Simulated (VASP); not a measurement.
# TaN in VASP: notebook, part 2 of 3

VASP 6.6.1.

## (3) Electric field gradients, PBEsol (equal xy, yz and zx shear strains of -2 %)

The input, INCAR:

```
PREC     = Accurate       # precision mode
ENCUT    = 520            # plane-wave cutoff, eV
EDIFF    = 1E-8           # SCF threshold, eV
ISMEAR   = -1             # smearing method
SIGMA    = 0.02           # smearing width, eV
LREAL    = False          # projectors in reciprocal space
LASPH    = True           # aspherical terms in the spheres
NELM     = 80             # most SCF steps
ALGO     = Normal         # electronic algorithm
ISIF     = 2              # what is computed and relaxed
LWAVE    = False          # write WAVECAR
LCHARG   = False          # write CHGCAR
GGA      = PS             # functional
LEFG     = True         
NBANDS   = 15             # bands
```

The input, KPOINTS:

```
regular mesh
0
Gamma
  12 12 10
```

The input, POSCAR:

```
TaN
1.0
    2.9379988584     -0.0293799886     -0.0293799886
   -1.4944432457      2.5590716420     -0.0107538222
   -0.0288300000     -0.0288300000      2.8830000000
Ta N
1 1
Direct
    0.3333333333      0.6666666667      0.5000000000
    0.0000000000      0.0000000000      0.0000000000
```

Potentials or basis: VASP PAW PBE potentials, release 64 (Ta_pv, N).

Command:

```sh
cat potpaw_PBE.64/Ta_pv/POTCAR potpaw_PBE.64/N/POTCAR > POTCAR
mpirun -np 1 vasp_std > vasp.out
```

OUTCAR:

```text
PREC = Accurate
   ENCUT = 520
   EDIFF = 1E-8
   ISMEAR = -1
   LREAL = False
   LASPH = True
   NELM = 80
   ISIF = 2
   GGA = PS

 ion  position               nearest neighbor table
   1  0.333  0.667  0.500-   2 2.18   2 2.20   2 2.23   2 2.24   2 2.25   2 2.25
   2  0.000  0.000  0.000-   1 2.18   1 2.20   1 2.23   1 2.24   1 2.25   1 2.25

  LATTYP: Found a triclinic cell.
 ALAT       =     2.9634985960
 B/A-ratio  =     1.7173188991
 C/A-ratio  =     1.4028711762
 COS(alpha) =     0.0002632333
 COS(beta)  =     0.3574413894
 COS(gamma) =     0.8685228474

  Lattice vectors:

 A1 = (   1.4944432457,  -2.5590716420,   0.0107538222)
 A2 = (   0.0508876330,  -5.0887632954,   0.0508876330)
 A3 = (   2.9668288584,  -0.0005499886,  -2.9123799886)

Analysis of symmetry for initial positions (statically):
=====================================================================
 Subroutine PRICEL returns:
 Original cell was already a primitive cell.

 Routine SETGRP: Setting up the symmetry group for a
 triclinic supercell.

 Subroutine GETGRP returns: Found  1 space group operations
 (whereof  1 operations were pure point group operations)
 out of a pool of  2 trial point group operations.

The static configuration has the point symmetry C_1 .

Analysis of symmetry for dynamics (positions and initial velocities):
=====================================================================
 Subroutine PRICEL returns:
 Original cell was already a primitive cell.

 Routine SETGRP: Setting up the symmetry group for a
 triclinic supercell.

 Subroutine GETGRP returns: Found  1 space group operations
 (whereof  1 operations were pure point group operations)
[... 579 lines left out ...]
      7       3.4591      2.00000
      8       6.3335      2.00000
      9       9.9031      0.00000
     10      10.1985      0.00000
     11      12.6730      0.00000
     12      14.5752      0.00000
     13      17.2665      0.00000
     14      20.8686      0.00000
     15      21.5208      0.00000

 [... further k-points ...]

------------------------ aborting loop because EDIFF is reached ----------------------------------------

  FORCE on cell =-STRESS in cart. coord.  units (eV):
  Direction    XX          YY          ZZ          XY          YZ          ZX
  --------------------------------------------------------------------------------------
  -------------------------------------------------------------------------------------
  Total       -0.5176195     -0.4553131     -0.4955489      0.6080116      0.6796847      0.6808733
  in kB      -38.4922982    -33.8589430    -36.8510433     45.2142297     50.5441272     50.6325171
  external PRESSURE =     -36.4007615 kB  Pullay stress =       0.0000000 kB

 VOLUME and BASIS-vectors are now :
 -----------------------------------------------------------------------------
  energy-cutoff  :      520.00
  volume of cell :       21.55
      direct lattice vectors                 reciprocal lattice vectors
     2.937998858 -0.029379989 -0.029379989     0.342421869  0.199989860  0.005424117
    -1.494443246  2.559071642 -0.010753822     0.003970729  0.393102215  0.003970729
    -0.028830000 -0.028830000  2.883000000     0.003504353  0.003504353  0.346930996

 POSITION                                       TOTAL-FORCE (eV/Angst)
 -----------------------------------------------------------------------------------
     -0.03138      1.68184      1.42454        -0.053113     -0.002525     -0.022715
      0.00000      0.00000      0.00000         0.053113      0.002525      0.022715
 -----------------------------------------------------------------------------------
    total drift:                               -0.000207     -0.000051     -0.000008

  FREE ENERGIE OF THE ION-ELECTRON SYSTEM (eV)
  ---------------------------------------------------
  free  energy   TOTEN  =       -23.7836804612 eV

  energy  without entropy=      -23.7835835057  energy(sigma->0) =      -23.78363198

 Electric field gradients (V/A^2)
---------------------------------------------------------------------
 ion       V_xx      V_yy      V_zz      V_xy      V_xz      V_yz
---------------------------------------------------------------------
   1      -9.600    -9.349    18.949   -25.988   -44.756   -44.781
   2      -0.180    -0.232     0.412    -1.793    -2.569    -2.566
---------------------------------------------------------------------

 Electric field gradients after diagonalization (V/A^2)
 (convention: |V_zz| > |V_xx| > |V_yy|)
----------------------------------------------------------------------
 ion       V_xx      V_yy      V_zz     asymmetry (V_yy - V_xx)/ V_zz
----------------------------------------------------------------------
   1      60.654    16.514   -77.167       0.572
   2       3.033     1.587    -4.620       0.313
----------------------------------------------------------------------

           NMR quadrupolar parameters

 Cq : quadrupolar parameter    Cq=e*Q*V_zz/h
 eta: asymmetry parameters     (V_yy - V_xx)/ V_zz
 Q  : nuclear electric quadrupole moment in mb (millibarn)
----------------------------------------------------------------------
 ion       Cq(MHz)       eta       Q (mb)
----------------------------------------------------------------------
   1      -0.187       0.572       1.000
   2      -0.011       0.313       1.000
----------------------------------------------------------------------
```

OSZICAR:

```text
N       E                     dE             d eps       ncg     rms          rms(c)
DAV:   1     0.902634798847E+02    0.90263E+02   -0.87674E+03 21743   0.113E+03
DAV:   2    -0.232583507773E+02   -0.11352E+03   -0.10670E+03 26326   0.305E+02
DAV:   3    -0.261138560533E+02   -0.28555E+01   -0.28421E+01 24849   0.452E+01
DAV:   4    -0.261254865196E+02   -0.11630E-01   -0.11627E-01 28272   0.313E+00
DAV:   5    -0.261255560016E+02   -0.69482E-04   -0.69479E-04 25192   0.226E-01    0.238E+01
DAV:   6    -0.238887442746E+02    0.22368E+01   -0.35108E+00 29028   0.224E+01    0.102E+01
DAV:   7    -0.238200685784E+02    0.68676E-01   -0.55916E-01 23631   0.584E+00    0.693E+00
DAV:   8    -0.237912893127E+02    0.28779E-01   -0.15526E-01 27600   0.328E+00    0.145E+00
DAV:   9    -0.237838083267E+02    0.74810E-02   -0.16100E-02 24149   0.104E+00    0.190E-01
DAV:  10    -0.237837576490E+02    0.50678E-04   -0.11091E-03 27026   0.390E-01    0.878E-02
DAV:  11    -0.237836802021E+02    0.77447E-04   -0.97008E-05 25549   0.107E-01    0.103E-02
DAV:  12    -0.237836806576E+02   -0.45553E-06   -0.12606E-05 23288   0.314E-02    0.468E-03
DAV:  13    -0.237836805645E+02    0.93139E-07   -0.31341E-08 28237   0.177E-03    0.266E-03
DAV:  14    -0.237836804684E+02    0.96113E-07   -0.19218E-08 24450   0.142E-03    0.459E-04
DAV:  15    -0.237836804612E+02    0.71414E-08   -0.13574E-09 11259   0.350E-04
   1 F= -.23783680E+02 E0= -.23783632E+02  d E =-.969556E-04
```

stdout:

```text
POSCAR found type information on POSCAR TaN
 POSCAR found :  2 types and       2 ions
 scaLAPACK will be used
 -----------------------------------------------------------------------------
[... 27 lines left out ...]
     0.0000381     0.8192499     1.2953185     0.6703107     1.2965114    -0.0097434
     0.0000517     0.8192499     1.2953185     0.6703107     1.2965113    -0.0097434
     0.0000701     0.8192498     1.2953184     0.6703107     1.2965113    -0.0097434

     0.0000281     1.7784709     2.6653050     0.6846001     2.6681936    -0.0218867
     0.0000381     1.7784707     2.6653047     0.6846001     2.6681934    -0.0218867
     0.0000517     1.7784704     2.6653043     0.6846001     2.6681929    -0.0218867
     0.0000701     1.7784699     2.6653036     0.6846001     2.6681922    -0.0218867
```

Wall time 2.3 min (1 thread of Intel Xeon 8481C, shared host); peak memory 0.35 GiB.

Results:

```yaml
Free_energy: -23.7837 eV
Pressure: -3.6 GPa
Largest_force: 0.058 eV/Å
Band_gap_on_the_k_mesh: zero (bands 8 and 9 overlap by 0.25 eV)
Largest_electric_field_gradient_by_atom: Ta -77.2; N -4.6 V/Å²
```

Forces in eV/Å, atoms in the order of the input:
```
Ta  -0.053 -0.003 -0.023
N    0.053  0.003  0.023
```

Electric field gradients, principal values (V/Å²):
```tsv
atom	least	middle	greatest (by size)
1 Ta	16.514	60.654	-77.167
2 N	1.587	3.033	-4.620
```

Caveat: the cell differs from its parent crystal (equal xy, yz and zx shear strains of -2 %); the cell stands under tension; without QUAD_EFG the Cq values of the log hold for a quadrupole moment of 1 mb, not for the nuclei; the PAW data sets were made with another functional, which shifts forces and pressure a little; spin-orbit coupling is left out, which moves the levels of the heavy elements.

## (4) Electric field gradients, PBEsol (equal xy, yz and zx shear strains of -2 %)

The input, INCAR:

```
SYSTEM = TaN
PREC     = Accurate       ! precision mode
ENCUT    = 520            ! plane-wave cutoff, eV
EDIFF    = 1E-8           ! SCF threshold, eV
ISMEAR   = -1             ! smearing method
SIGMA    = 0.02           ! smearing width, eV
LREAL    = .FALSE.        ! projectors in reciprocal space
LASPH    = .TRUE.         ! aspherical terms in the spheres
NELM     = 60             ! most SCF steps
ALGO     = Normal         ! electronic algorithm
ISIF     = 2              ! what is computed and relaxed
LWAVE    = .FALSE.        ! write WAVECAR
LCHARG   = .FALSE.        ! write CHGCAR
GGA      = PS             ! functional
LEFG     = .TRUE.       
NBANDS   = 15             ! bands
```

The input, KPOINTS:

```
Automatic mesh
0
G
  12 12 10
  0 0 0
```

POSCAR is that of step 3.

Potentials or basis: VASP PAW PBE potentials, release 64 (Ta_pv, N).

Command:

```sh
cat potpaw_PBE.64/Ta_pv/POTCAR potpaw_PBE.64/N/POTCAR > POTCAR
mpirun -np 1 vasp_std > vasp.out
```

OUTCAR:

```text
SYSTEM = TaN
   PREC = Accurate
   ENCUT = 520
   EDIFF = 1E-8
   ISMEAR = -1
   LREAL = .FALSE.
   LASPH = .TRUE.
   NELM = 60
   ISIF = 2
   GGA = PS

 ion  position               nearest neighbor table
   1  0.333  0.667  0.500-   2 2.18   2 2.20   2 2.23   2 2.24   2 2.25   2 2.25
   2  0.000  0.000  0.000-   1 2.18   1 2.20   1 2.23   1 2.24   1 2.25   1 2.25

  LATTYP: Found a triclinic cell.
 ALAT       =     2.9634985960
 B/A-ratio  =     1.7173188991
 C/A-ratio  =     1.4028711762
 COS(alpha) =     0.0002632333
 COS(beta)  =     0.3574413894
 COS(gamma) =     0.8685228474

  Lattice vectors:

 A1 = (   1.4944432457,  -2.5590716420,   0.0107538222)
 A2 = (   0.0508876330,  -5.0887632954,   0.0508876330)
 A3 = (   2.9668288584,  -0.0005499886,  -2.9123799886)

Analysis of symmetry for initial positions (statically):
=====================================================================
 Subroutine PRICEL returns:
 Original cell was already a primitive cell.
[... 625 lines left out ...]
      direct lattice vectors                 reciprocal lattice vectors
     2.937998858 -0.029379989 -0.029379989     0.342421869  0.199989860  0.005424117
    -1.494443246  2.559071642 -0.010753822     0.003970729  0.393102215  0.003970729
    -0.028830000 -0.028830000  2.883000000     0.003504353  0.003504353  0.346930996

 POSITION                                       TOTAL-FORCE (eV/Angst)
 -----------------------------------------------------------------------------------
     -0.03138      1.68184      1.42454        -0.053113     -0.002525     -0.022715
      0.00000      0.00000      0.00000         0.053113      0.002525      0.022715
 -----------------------------------------------------------------------------------
    total drift:                               -0.000207     -0.000051     -0.000008

  FREE ENERGIE OF THE ION-ELECTRON SYSTEM (eV)
  ---------------------------------------------------
  free  energy   TOTEN  =       -23.7836804612 eV

  energy  without entropy=      -23.7835835057  energy(sigma->0) =      -23.78363198

 Electric field gradients (V/A^2)
---------------------------------------------------------------------
 ion       V_xx      V_yy      V_zz      V_xy      V_xz      V_yz
---------------------------------------------------------------------
   1      -9.600    -9.349    18.949   -25.988   -44.756   -44.781
   2      -0.180    -0.232     0.412    -1.793    -2.569    -2.566
---------------------------------------------------------------------

 Electric field gradients after diagonalization (V/A^2)
 (convention: |V_zz| > |V_xx| > |V_yy|)
----------------------------------------------------------------------
 ion       V_xx      V_yy      V_zz     asymmetry (V_yy - V_xx)/ V_zz
----------------------------------------------------------------------
   1      60.654    16.514   -77.167       0.572
   2       3.033     1.587    -4.620       0.313
----------------------------------------------------------------------

           NMR quadrupolar parameters

 Cq : quadrupolar parameter    Cq=e*Q*V_zz/h
 eta: asymmetry parameters     (V_yy - V_xx)/ V_zz
 Q  : nuclear electric quadrupole moment in mb (millibarn)
----------------------------------------------------------------------
 ion       Cq(MHz)       eta       Q (mb)
----------------------------------------------------------------------
   1      -0.187       0.572       1.000
   2      -0.011       0.313       1.000
----------------------------------------------------------------------
```

Run time: 2.4 min. Hardware: 1 thread of Intel Xeon 8481C, shared host; peak memory 0.35 GiB.

Results:

* Free energy: -23.7837 eV
* Pressure: -3.6 GPa
* Largest force: 0.058 eV/Å
* Band gap on the k mesh: zero (bands 8 and 9 overlap by 0.25 eV)
* Largest electric field gradient by atom: Ta -77.2; N -4.6 V/Å²

Forces in eV/Å, atoms in the order of the input:
```
Ta  -0.053 -0.003 -0.023
N    0.053  0.003  0.023
```

Levels at points of the mesh, in eV from the Fermi level:
```
           k point  band 5  band 6  band 7  band 8  band 9  band 10  band 11  band 12
(0.00, 0.00, 0.00)   -4.74   -4.50   -4.24   -2.95    2.13     3.35     3.57     4.01
(0.50, 0.00, 0.00)   -8.33   -5.26   -3.50   -3.29    2.84     3.97     5.12     5.30
(0.00, 0.50, 0.00)   -8.36   -5.25   -3.53   -3.21    2.88     4.03     5.13     5.31
(0.50, 0.50, 0.00)   -8.39   -5.24   -3.56   -3.12    2.93     4.11     5.11     5.33
(0.00, 0.00, 0.50)   -9.43   -3.83   -3.75   -0.35    0.05     2.37     3.15     3.41
(0.50, 0.00, 0.50)   -7.40   -6.26   -5.87   -0.27    4.08     5.36     6.07     7.08
(0.00, 0.50, 0.50)   -7.39   -6.25   -5.74   -0.38    4.11     5.27     6.05     7.04
(0.50, 0.50, 0.50)   -7.37   -6.23   -5.62   -0.49    4.14     5.25     5.99     7.02
```

Electric field gradients, principal values (V/Å²):
```
atom   least  middle  greatest (by size)
1 Ta  16.514  60.654             -77.167
 2 N   1.587   3.033              -4.620
```

Caveat: the cell differs from its parent crystal (equal xy, yz and zx shear strains of -2 %); the cell stands under tension; without QUAD_EFG the Cq values of the log hold for a quadrupole moment of 1 mb, not for the nuclei; the PAW data sets were made with another functional, which shifts forces and pressure a little; spin-orbit coupling is left out, which moves the levels of the heavy elements.

(Continued in part 3 of 3.)
